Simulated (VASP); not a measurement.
# SiC (Fm-3m) in VASP: elastic constants with LDA

Aim: the elastic constants of SiC with LDA.

Everything below comes from runs of VASP 6.6.1. Logs are shortened: lines on timing, memory, paths and dates and some standing lists are left out, and cuts for length are marked.

**1. The cell of the first run**

Symmetry: Fm-3m, No. 225, cubic system. The conventional cell has a = 4.129 Å, b = 4.129 Å, c = 4.129 Å, α = 90.00°, β = 90.00°, γ = 90.00°. Within 2.7 Å of C (site symmetry m-3m) lie 6 Si at 2.06 Å. Si (site symmetry m-3m) has 6 C at 2.06 Å within 2.7 Å.

**2. Elastic constants, LDA**

Contents of INCAR:

```
PREC = Accurate
ENCUT = 600
EDIFF = 1E-8
ISMEAR = -1
SIGMA = 0.15
LREAL = F
LASPH = T
NELM = 80
ALGO = Normal
ISIF = 3
LWAVE = F
LCHARG = F
IBRION = 6
NFREE = 2
POTIM = 0.015
NSW = 1
```

Contents of KPOINTS:

```
Automatic mesh
0
Gamma
  18 18 18
```

Contents of POSCAR:

```
SiC
1.0
    0.0000000000      2.0645000000      2.0645000000
    2.0645000000      0.0000000000      2.0645000000
    2.0645000000      2.0645000000      0.0000000000
C Si
1 1
Direct
    0.0000000000      0.0000000000      0.0000000000
    0.5000000000      0.5000000000      0.5000000000
```

Potentials or basis: VASP PAW LDA potentials, release 64 (C, Si).

Launch:

```console
$ cat potpaw_LDA.64/C/POTCAR potpaw_LDA.64/Si/POTCAR > POTCAR
$ mpirun -np 1 vasp_std > vasp.out
```

OUTCAR:

```text
PREC = Accurate
   ENCUT = 600
   EDIFF = 1E-8
   ISMEAR = -1
   LREAL = F
   LASPH = T
   NELM = 80
   ISIF = 3
   IBRION = 6
   NFREE = 2
   POTIM = 0.015
   NSW = 1

 ion  position               nearest neighbor table
   1  0.000  0.000  0.000-   2 2.06   2 2.06   2 2.06   2 2.06   2 2.06   2 2.06
   2  0.500  0.500  0.500-   1 2.06   1 2.06   1 2.06   1 2.06   1 2.06   1 2.06

  LATTYP: Found a face centered cubic cell.
 ALAT       =     4.1290000000

  Lattice vectors:

 A1 = (   0.0000000000,   2.0645000000,   2.0645000000)
 A2 = (   2.0645000000,   0.0000000000,   2.0645000000)
 A3 = (   2.0645000000,   2.0645000000,   0.0000000000)

Analysis of symmetry for initial positions (statically):
=====================================================================
 Subroutine PRICEL returns:
 Original cell was already a primitive cell.

 Routine SETGRP: Setting up the symmetry group for a
 face centered cubic supercell.

 Subroutine GETGRP returns: Found 48 space group operations
 (whereof 48 operations were pure point group operations)
 out of a pool of 48 trial point group operations.

The static configuration has the point symmetry O_h .

Analysis of symmetry for dynamics (positions and initial velocities):
=====================================================================
 Subroutine PRICEL returns:
 Original cell was already a primitive cell.

 Routine SETGRP: Setting up the symmetry group for a
 face centered cubic supercell.

 Subroutine GETGRP returns: Found 48 space group operations
 (whereof 48 operations were pure point group operations)
 out of a pool of 48 trial point group operations.

The dynamic configuration has the point symmetry O_h .

 Subroutine INISYM returns: Found 48 space group operations
 (whereof 48 operations are pure point group operations),
 and found     1 'primitive' translations

[... 595 lines left out ...]
  band No.  band energies     occupation
      1      -4.7939      2.00000
      2       6.5322      2.00000
      3      10.2257      1.99938
      4      11.2852      1.46953
      5      18.0188      0.00000
      6      18.1099      0.00000
      7      18.6575      0.00000
      8      21.0707      0.00000

 [... further k-points ...]

------------------------ aborting loop because EDIFF is reached ----------------------------------------

  FORCE on cell =-STRESS in cart. coord.  units (eV):
  Direction    XX          YY          ZZ          XY          YZ          ZX
  --------------------------------------------------------------------------------------
  -------------------------------------------------------------------------------------
  Total       -2.0724090     -2.0868618     -2.0868618      0.0000000      0.0000000     -0.0000000
  in kB     -188.6737105   -189.9895048   -189.9895048      0.0000000      0.0000000     -0.0000000
  external PRESSURE =    -189.5509067 kB  Pullay stress =       0.0000000 kB
[... 17 lines left out ...]
  FREE ENERGIE OF THE ION-ELECTRON SYSTEM (eV)
  ---------------------------------------------------
  free  energy   TOTEN  =       -15.2209709466 eV

  energy  without entropy=      -15.1947257762  energy(sigma->0) =      -15.20784836

 INTERNAL STRAIN TENSORS FROM STRAINED CELLS
 ============================================

 INTERNAL STRAIN TENSOR FOR ION    1 for displacements in x,y,z  (eV/Angst):
          X           Y           Z          XY          YZ          ZX
  --------------------------------------------------------------------------------
  x     0.00000    -0.00000    -0.00000     0.00000    -0.00000    -0.00000
  y     0.00000     0.00000     0.00000    -0.00000     0.00000     0.00000
  z    -0.00000     0.00000    -0.00000     0.00000    -0.00000     0.00000

 INTERNAL STRAIN TENSORS FROM DISPLACED ATOMS
 ============================================

 INTERNAL STRAIN TENSOR FOR ION    1 for displacements in x,y,z  (eV/Angst):
          X           Y           Z          XY          YZ          ZX
  --------------------------------------------------------------------------------
  x     0.00000     0.00000     0.00000     0.00000     0.00000     0.00000
  y     0.00000     0.00000     0.00000     0.00000     0.00000     0.00000
  z     0.00000     0.00000     0.00000     0.00000     0.00000     0.00000

 INTERNAL STRAIN TENSOR FOR ION    2 for displacements in x,y,z  (eV/Angst):
          X           Y           Z          XY          YZ          ZX
  --------------------------------------------------------------------------------
  x     0.00000     0.00000     0.00000     0.00000     0.00000     0.00000
  y     0.00000     0.00000     0.00000     0.00000     0.00000     0.00000
  z     0.00000     0.00000     0.00000     0.00000     0.00000     0.00000

 Eigenvectors and eigenvalues of the dynamical matrix
 ----------------------------------------------------

   1 f  =    8.345913 THz    52.438920 2PiTHz  278.389702 cm-1    34.515909 meV
             X         Y         Z           dx          dy          dz
      0.000000  0.000000  0.000000     0.836894   -0.000000    0.000000
      2.064500  2.064500  2.064500    -0.547365    0.000000    0.000000
[... 21 lines left out ...]
   6 f/i=    0.000477 THz     0.002998 2PiTHz    0.015916 cm-1     0.001973 meV
             X         Y         Z           dx          dy          dz
      0.000000  0.000000  0.000000     0.353785   -0.417666    0.000000
      2.064500  2.064500  2.064500     0.540920   -0.638590    0.000000

--------------------------------------------------------------------------------------------------------

 ELASTIC MODULI CONTR FROM IONIC RELAXATION (kBar)
 Direction    XX          YY          ZZ          XY          YZ          ZX
 --------------------------------------------------------------------------------
 XX           0.0000      0.0000      0.0000      0.0000      0.0000      0.0000
 YY           0.0000      0.0000      0.0000      0.0000      0.0000      0.0000
 ZZ           0.0000      0.0000      0.0000      0.0000      0.0000      0.0000
 XY           0.0000      0.0000      0.0000      0.0000      0.0000      0.0000
 YZ           0.0000      0.0000      0.0000      0.0000      0.0000      0.0000
 ZX           0.0000      0.0000      0.0000      0.0000      0.0000      0.0000
 --------------------------------------------------------------------------------

 TOTAL ELASTIC MODULI (kBar)
 Direction    XX          YY          ZZ          XY          YZ          ZX
 --------------------------------------------------------------------------------
 XX        2807.6816   1529.1518   1529.1518      0.0000      0.0000     -0.0000
 YY        1529.1518   2807.6816   1529.1518      0.0000      0.0000     -0.0000
 ZZ        1529.1518   1529.1518   2807.6816      0.0000      0.0000     -0.0000
 XY           0.0000      0.0000      0.0000   2711.0181     -0.0000      0.0000
 YZ           0.0000      0.0000      0.0000     -0.0000   2711.0181     -0.0000
 ZX          -0.0000     -0.0000     -0.0000      0.0000     -0.0000   2711.0181
 --------------------------------------------------------------------------------
```

OSZICAR:

```text
N       E                     dE             d eps       ncg     rms          rms(c)
DAV:   1     0.366256424142E+01    0.36626E+01   -0.46712E+03  3128   0.104E+03
DAV:   2    -0.162987155648E+02   -0.19961E+02   -0.19132E+02  4472   0.103E+02
DAV:   3    -0.166308369475E+02   -0.33212E+00   -0.33051E+00  3872   0.157E+01
[... 161 lines left out ...]
DAV:   2    -0.152210531776E+02    0.13263E-03   -0.27082E-03 14016   0.515E-01    0.776E-02
DAV:   3    -0.152209685283E+02    0.84649E-04   -0.45285E-04 10016   0.149E-01    0.147E-02
DAV:   4    -0.152209705912E+02   -0.20629E-05   -0.23566E-05  9968   0.478E-02    0.126E-02
DAV:   5    -0.152209709484E+02   -0.35715E-06   -0.35270E-07 11920   0.625E-03    0.156E-03
DAV:   6    -0.152209709466E+02    0.18119E-08   -0.11186E-08  9144   0.958E-04
  17 F= -.15220971E+02 E0= -.15207848E+02  d E =-.262452E-01
```

Wall time 33 min (1 thread of Oxide Virtual Turin-like, shared host); peak memory 0.5 GiB.

What came out:

```yaml
Elastic_constants_C11_C12_C44: 262, 134, 271 GPa
Voigt_bulk_modulus: 177 GPa
Highest_phonon_frequency_at_Γ_LO-TO_splitting_left_out: 278 cm⁻¹
```

Phonon frequencies in cm⁻¹ (negative: imaginary):
```
              q point        frequencies
(0.000, 0.000, 0.000)  0 0 0 278 278 278
```

Elastic tensor in Voigt notation (GPa, in the Cartesian axes of the cell as first typed):
```
262 134 134   0   0   0
134 262 134   0   0   0
134 134 262   0   0   0
  0   0   0 271   0   0
  0   0   0   0 271   0
  0   0   0   0   0 271
```

Clamped-ion elastic tensor (GPa):
```
262 134 134   0   0   0
134 262 134   0   0   0
134 134 262   0   0   0
  0   0   0 271   0   0
  0   0   0   0 271   0
  0   0   0   0   0 271
```

On the elastic constants: the cell is under a tension of 19.0 GPa (a pressure of −19.0 GPa), the mean of the first three numbers on OUTCAR's first "in kB" line. That line isn't among those quoted here. VASP's IBRION = 6 tables leave the pressure out of the nine constants of the upper-left block (C11, C12, …, C33). This is a convention, and it matters only for a stressed cell: the moduli and the test of stability need the slopes of stress against strain, which include it. So 19.0 GPa was taken from those nine, and the others, such as C44, are unchanged. That makes C11 262 GPa in place of 281, and the Voigt bulk modulus 177 GPa in place of 196. The table in the OUTCAR excerpt is as VASP printed it.

Caveat: the cell is under stress, which shifts elastic constants.
